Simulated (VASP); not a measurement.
# GaSb in VASP: relaxation of the atoms with PBE+D3(BJ)

Aim: the relaxation of the atoms of GaSb with PBE+D3(BJ).

Program: VASP 6.6.1. These are calculated values, not measurements. Logs are shortened: lines on timing, memory, paths and dates and some standing lists are left out, and cuts for length are marked.

## Step 1: The cell of the first run

The cell holds a slab with vacuum, 4 atoms: a = 4.349 Å, b = 4.349 Å, c = 18.910 Å, α = 90.00°, β = 90.00°, γ = 120.00°.

## Step 2: Relaxation of the atoms, PBE+D3(BJ) (layers slid over each other)

INCAR reads:

```
PREC = Accurate ; ENCUT = 450
EDIFF = 1E-7 ; ISMEAR = 0
SIGMA = 0.05 ; LREAL = False
LASPH = True ; NELM = 120
ALGO = Normal ; ISIF = 2
LWAVE = False ; LCHARG = False
LDIPOL = True ; IDIPOL = 3
DIPOL = 0.5 0.5 0.349 ; GGA = PE
IVDW = 12 ; IBRION = 2
NSW = 40 ; EDIFFG = -0.003
GGA_COMPAT = False ; NELMIN = 4
NELMDL = -8
```

KPOINTS reads:

```
regular mesh
0
Gamma
  6 6 1
```

POSCAR reads:

```
GaSb
1.0
    4.3491655058      0.0000000000      0.0000000000
   -2.1745827529      3.7664878133      0.0000000000
    0.0000000000      0.0000000000     18.9102907523
Ga Sb
2 2
Selective dynamics
Direct
    0.3333333333      0.6666666667      0.2853517990  F F T
    0.8333333333      0.6666666667      0.4611079906  F F T
    0.6666666667      0.3333333333      0.2379656695  F F F
    0.5000000000      1.0000000000      0.4126756131  F F T
```

Potentials or basis: VASP PAW PBE potentials, release 64 (Ga_d, Sb).

Started as:

```
cat potpaw_PBE.64/Ga_d/POTCAR potpaw_PBE.64/Sb/POTCAR > POTCAR
mpirun -np 1 vasp_std > vasp.out
```

OUTCAR:

```text
PREC = Accurate
   ENCUT = 450
   EDIFF = 1E-7
   ISMEAR = 0
   LREAL = False
   LASPH = True
   NELM = 120
   ISIF = 2
   GGA = PE
   IVDW = 12
   IBRION = 2
   NSW = 40
   EDIFFG = -0.003
   NELMIN = 4
   NELMDL = -8
 IVDW          = 12

 ion  position               nearest neighbor table
   1  0.333  0.667  0.285-   3 2.67   3 2.67   3 2.67   4 2.72
   2  0.833  0.667  0.461-   4 2.67   4 2.67   4 2.67
   3  0.667  0.333  0.238-   1 2.67   1 2.67   1 2.67   4 3.53
   4  0.500  0.000  0.413-   2 2.67   2 2.67   2 2.67   1 2.72   3 3.53

  LATTYP: Found a hexagonal cell.
 ALAT       =     4.3491655058
 C/A-ratio  =     4.3480273922

  Lattice vectors:

 A1 = (   4.3491655058,   0.0000000000,   0.0000000000)
 A2 = (  -2.1745827529,   3.7664878133,   0.0000000000)
 A3 = (   0.0000000000,   0.0000000000,  18.9102907523)

Analysis of symmetry for initial positions (statically):
=====================================================================
 Subroutine PRICEL returns:
 Original cell was already a primitive cell.

 Routine SETGRP: Setting up the symmetry group for a
 hexagonal supercell.

 Subroutine GETGRP returns: Found  2 space group operations
 (whereof  2 operations were pure point group operations)
 out of a pool of 24 trial point group operations.

The static configuration has the point symmetry C_1h.

Analysis of symmetry for dynamics (positions and initial velocities):
=====================================================================
 Subroutine PRICEL returns:
 Original cell was already a primitive cell.

 Routine SETGRP: Setting up the symmetry group for a
 hexagonal supercell.

 Subroutine GETGRP returns: Found  2 space group operations
 (whereof  2 operations were pure point group operations)
 out of a pool of 24 trial point group operations.

The dynamic configuration has the point symmetry C_1h.

Analysis of constrained symmetry for selective dynamics:
=====================================================================
 Subroutine PRICEL returns:
 Original cell was already a primitive cell.

 Routine SETGRP: Setting up the symmetry group for a
 hexagonal supercell.

 Subroutine GETGRP returns: Found  2 space group operations
 (whereof  2 operations were pure point group operations)
 out of a pool of 24 trial point group operations.

The constrained configuration has the point symmetry C_1h.

 Subroutine INISYM returns: Found  2 space group operations
 (whereof  2 operations are pure point group operations),
 and found     1 'primitive' translations

----------------------------------------------------------------------------------------

                                     Primitive cell

  volume of cell :     309.7710

  direct lattice vectors                    reciprocal lattice vectors
     4.349165506  0.000000000  0.000000000     0.229929167  0.132749666  0.000000000
    -2.174582753  3.766487813  0.000000000     0.000000000  0.265499332  0.000000000
     0.000000000  0.000000000 18.910290752     0.000000000  0.000000000  0.052881260

  length of vectors
     4.349165506  4.349165506 18.910290752     0.265499332  0.265499332  0.052881260

  position of ions in fractional coordinates (direct lattice)
     0.333333333  0.666666667  0.285351799
     0.833333333  0.666666667  0.461107991
     0.666666667  0.333333333  0.237965669
     0.500000000  0.000000000  0.412675613

  ion indices of the primitive-cell ions
   primitive index   ion index
                 1           1
                 2           2
                 3           3
                 4           4

----------------------------------------------------------------------------------------

 KPOINTS: regular mesh

Automatic generation of k-mesh.
 Grid dimensions read from file:
 generate k-points for:    6    6    1

 Generating k-lattice:

  Cartesian coordinates                     Fractional coordinates (reciprocal lattice)
     0.038321528  0.022124944  0.000000000     0.166666667  0.000000000  0.000000000
     0.000000000  0.044249889  0.000000000     0.000000000  0.166666667  0.000000000
     0.000000000  0.000000000  0.052881260     0.000000000  0.000000000  1.000000000

  Length of vectors
     0.044249889  0.044249889  0.052881260

  Shift w.r.t. Gamma in fractional coordinates (k-lattice)
     0.000000000  0.000000000  0.000000000

 Subroutine IBZKPT returns following result:
 ===========================================

 Found     13 irreducible k-points:

 Following reciprocal coordinates:
            Coordinates               Weight
  0.000000  0.000000  0.000000      1.000000
  0.166667  0.000000  0.000000      4.000000
  0.000000  0.166667  0.000000      2.000000
  0.333333  0.000000  0.000000      4.000000
  0.000000  0.333333  0.000000      2.000000
  0.500000  0.000000  0.000000      2.000000
  0.000000  0.500000  0.000000      1.000000
  0.166667  0.166667  0.000000      4.000000
 -0.333333  0.166667  0.000000      2.000000
  0.333333  0.166667  0.000000      4.000000
 -0.166667  0.500000  0.000000      4.000000
  0.500000  0.333333  0.000000      4.000000
  0.333333  0.333333  0.000000      2.000000
   k-points           NKPTS =     13   k-points in BZ     NKDIM =     13   number of bands    NBANDS=     22
   number of dos      NEDOS =    301   number of ions     NIONS =      4
   total plane-waves  NPLWV = 126000
   dimension x,y,z NGX =    30 NGY =   30 NGZ =  140
   dimension x,y,z NGXF=    60 NGYF=   60 NGZF=  280
   ions per type =               2   2
   NGX,Y,Z   is equivalent  to a cutoff of  11.47, 11.47, 12.31 a.u.
   NGXF,Y,Z  is equivalent  to a cutoff of  22.93, 22.93, 24.62 a.u.
 SYSTEM =  unknown system
   PREC   = accura    normal or accurate (medium, high low for compatibility)
   ISTART =      0    job   : 0-new  1-cont  2-samecut
   ICHARG =      2    charge: 1-file 2-atom 10-const
   ISPIN  =      1    spin polarized calculation?
   LNONCOLLINEAR =      F non collinear calculations
   LSORBIT =      F    spin-orbit coupling
   LASPH  =      T    aspherical Exc in radial PAW
   ENCUT  =  450.0 eV  33.07 Ry    5.75 a.u.   7.52  7.52 32.71*2*pi/ulx,y,z
   NELM   =    120;   NELMIN=  4; NELMDL= -8     # of ELM steps
   EDIFF  = 0.1E-06   stopping-criterion for ELM
   LREAL  =      F    real-space projection
   EDIFFG = -.3E-02   stopping-criterion for IOM
   NSW    =     40    number of steps for IOM
   IBRION =      2    ionic relax: 0-MD 1-quasi-New 2-CG
   NFREE  =      1    steps in history (QN), initial steepest desc. (CG)
   ISIF   =      2    stress and relaxation
   ISYM   =      2    0-nonsym 1-usesym 2-fastsym
   POTIM  = 0.5000    time-step for ionic-motion
   TEBEG  =    0.0;   TEEND  =   0.0 temperature during run
   PSTRESS=    0.0 pullay stress
   NELECT =      36.0000    total number of electrons
   NUPDOWN=      -1.0000    fix difference up-down
   EMIN   =  10.00;   EMAX   =-10.00  energy-range for DOS
   EFERMI =   0.00;   METHOD = LEGACY
   ISMEAR =     0;   SIGMA  =   0.05  broadening in eV -4-tet -1-fermi 0-gaus
   EFERMI_NEDOS =   21; number of points for ismear=-14 and -15
   IALGO  =     38    algorithm
   IMIX   =      4    mixing-type and parameters
     AMIX     =   0.40;   BMIX     =  1.00
     AMIX_MAG =   1.60;   BMIX_MAG =  1.00
  volume/ion in A,a.u.               =      77.44       522.61
  Fermi-wavevector in a.u.,A,eV,Ry     =   0.798906  1.509713  8.683919  0.638250
  Thomas-Fermi vector in A             =   1.905907
   LORBIT       =      0    0 simple, 1 ext, 2 COOP (PROOUT), +10 PAW based schemes
   GGA     = PE    functional components
   LHFCALC =     F    Hartree Fock is set to
   AEXX    =    0.0000 exact exchange contribution
   IVDW    =    12    specifies the selected vdW correction
   LEPSILON=     F    determine dielectric tensor
   LRPA    =     F    only Hartree local field effects (RPA)
 conjugate gradient relaxation of ions
 non-spin polarized calculation
 Gauss-broadening in eV      SIGMA  =   0.05
  energy-cutoff  :      450.00
  volume of cell :      309.77
 maximum number of plane-waves:      6743
   NGX = 15   NGY = 15   NGZ = 65

 dipolmoment           0.000000      0.000000      0.012032 electrons x Angstroem

--------------------------------------- Ionic step        1  -------------------------------------------

 number of electron      36.0000037 magnetization

 Free energy of the ion-electron system (eV)
  ---------------------------------------------------
  ext. energy  EPLUGINS =         0.00000000
  ---------------------------------------------------
  free energy    TOTEN  =       -13.24304025 eV

  energy without entropy =      -13.24143296  energy(sigma->0) =      -13.24223661

------------------------ aborting loop because EDIFF is reached ----------------------------------------

 Edisp (eV)   -0.92401

 E8    (eV) :    -0.4531

  FORCE on cell =-STRESS in cart. coord.  units (eV):
  Direction    XX          YY          ZZ          XY          YZ          ZX
  --------------------------------------------------------------------------------------
  -------------------------------------------------------------------------------------
  Total      -0.56682     0.66654     0.35893     0.00000    -0.00150     0.00000
  in kB      -2.93167     3.44745     1.85643     0.00000    -0.00778     0.00000
  external pressure =        0.79 kB  Pullay stress =        0.00 kB
[... 103 lines left out ...]
  FREE ENERGIE OF THE ION-ELECTRON SYSTEM (eV)
  ---------------------------------------------------
  free  energy   TOTEN  =       -14.1702793024 eV

  energy  without entropy=      -14.1676196126  energy(sigma->0) =      -14.16894946

[... ionic steps 4 to 9 ...]

--------------------------------------- Ionic step       10  -------------------------------------------

 number of electron      36.0000011 magnetization

------------------------ aborting loop because EDIFF is reached ----------------------------------------

 Edisp (eV)   -0.91805

 E8    (eV) :    -0.4499
[... 73 lines left out ...]
  energy  without entropy=      -14.1677105331  energy(sigma->0) =      -14.16943579

--------------------------------------- Ionic step       12  -------------------------------------------

 number of electron      36.0000017 magnetization

 dipolmoment           0.000000      0.000000     -0.056350 electrons x Angstroem

 Free energy of the ion-electron system (eV)
  ---------------------------------------------------
  ext. energy  EPLUGINS =         0.00000000
  ---------------------------------------------------
  free energy    TOTEN  =       -13.25373542 eV

  energy without entropy =      -13.25035426  energy(sigma->0) =      -13.25204484

 E-fermi :  -0.9880     XC(G=0):  -4.0720

 val. band max:       -1.0223489395   @ k =   0.5000   0.3333   0.0000
 cond. band min:      -0.9726005294   @ k =   0.5000   0.0000   0.0000
 fundamental gap:      0.0497484100
 Fermi energy:        -0.9880124230

 k-point     1 :       0.0000    0.0000    0.0000
  band No.  band energies     occupation
      1     -15.9897      2.00000
      2     -15.9665      2.00000
      3     -15.9536      2.00000
      4     -15.9100      2.00000
      5     -15.9051      2.00000
      6     -15.8101      2.00000
[... 314 lines left out ...]
     21       2.7642      0.00000
     22       3.8162      0.00000

------------------------ aborting loop because EDIFF is reached ----------------------------------------

 vacuum level on the upper side and lower side of the slab       (xc-potential included)        -0.391         0.277

 Edisp (eV)   -0.91743

 E8    (eV) :    -0.4495

  FORCE on cell =-STRESS in cart. coord.  units (eV):
  Direction    XX          YY          ZZ          XY          YZ          ZX
  --------------------------------------------------------------------------------------
  -------------------------------------------------------------------------------------
  Total      -0.60564     0.50583    -0.05719     0.00000    -0.15165     0.00000
  in kB      -3.13246     2.61623    -0.29580     0.00000    -0.78433     0.00000
  external pressure =       -0.27 kB  Pullay stress =        0.00 kB
[... 19 lines left out ...]
  FREE ENERGIE OF THE ION-ELECTRON SYSTEM (eV)
  ---------------------------------------------------
  free  energy   TOTEN  =       -14.1711629266 eV

  energy  without entropy=      -14.1677817711  energy(sigma->0) =      -14.16947235

 reached required accuracy - stopping structural energy minimisation

 vacuum level on the upper side and lower side of the slab         2.986         3.666
```

Wall time 21 min (1 thread of Intel Xeon 8259CL, shared host); peak memory 0.41 GiB.

What came out:

| Item | Value |
| --- | --- |
| Free energy | -14.1712 eV |
| Energy gained by relaxing | 1.0 meV/atom |
| Ionic steps | 12 |
| Band gap on the k mesh | 0.05 eV (least direct gap 0.19 eV) |
| Dispersion energy per atom | -0.229 eV |

Step by step:
| step | energy change (eV) | largest force on free atoms (eV/Å) | pressure (GPa) |
| --- | --- | --- | --- |
| 1 | 0.0000 | 0.1457 | 0.08 |
| 2 | -0.0013 | 0.1042 | 0.07 |
| 3 | -0.0032 | 0.0389 | 0.05 |
| 4 | -0.0033 | 0.0344 | 0.05 |
| 5 | -0.0034 | 0.0287 | 0.04 |
| 6 | -0.0037 | 0.0209 | 0.02 |
| 7 | -0.0037 | 0.0386 | -0.03 |
| 8 | -0.0038 | 0.0310 | -0.01 |
| 9 | -0.0040 | 0.0194 | -0.01 |
| 10 | -0.0041 | 0.0115 | -0.02 |
| 11 | -0.0041 | 0.0041 | -0.03 |
| 12 | -0.0041 | 0.0026 | -0.03 |

Final structure:
```
Ga Sb
1.0
     4.34917    0.00000    0.00000
    -2.17458    3.76649    0.00000
     0.00000    0.00000   18.91029
Ga Sb
2 2
Direct
  0.33333 0.66667 0.28453
  0.83333 0.66667 0.46363
  0.66667 0.33333 0.23797
  0.50000 0.00000 0.41477
```

Levels at points of the mesh, in eV from the valence-band top:
| k point | band 15 | band 16 | band 17 | band 18 | band 19 | band 20 | band 21 | band 22 |
| --- | --- | --- | --- | --- | --- | --- | --- | --- |
| (0.00, 0.00, 0.00) | -0.82 | -0.59 | -0.33 | -0.19 | 0.74 | 0.96 | 1.96 | 3.34 |
| (0.50, 0.00, 0.00) | -2.73 | -1.97 | -1.53 | -0.43 | 0.05 | 1.33 | 1.84 | 3.16 |
| (0.00, 0.50, 0.00) | -2.15 | -2.13 | -1.61 | -1.21 | 0.83 | 1.30 | 1.88 | 2.84 |

Caveat: the cell differs from its parent crystal (layers slid over each other); semilocal functionals underestimate gaps, and a narrow one can read as zero; spin-orbit coupling is left out, which moves the levels of the heavy elements.
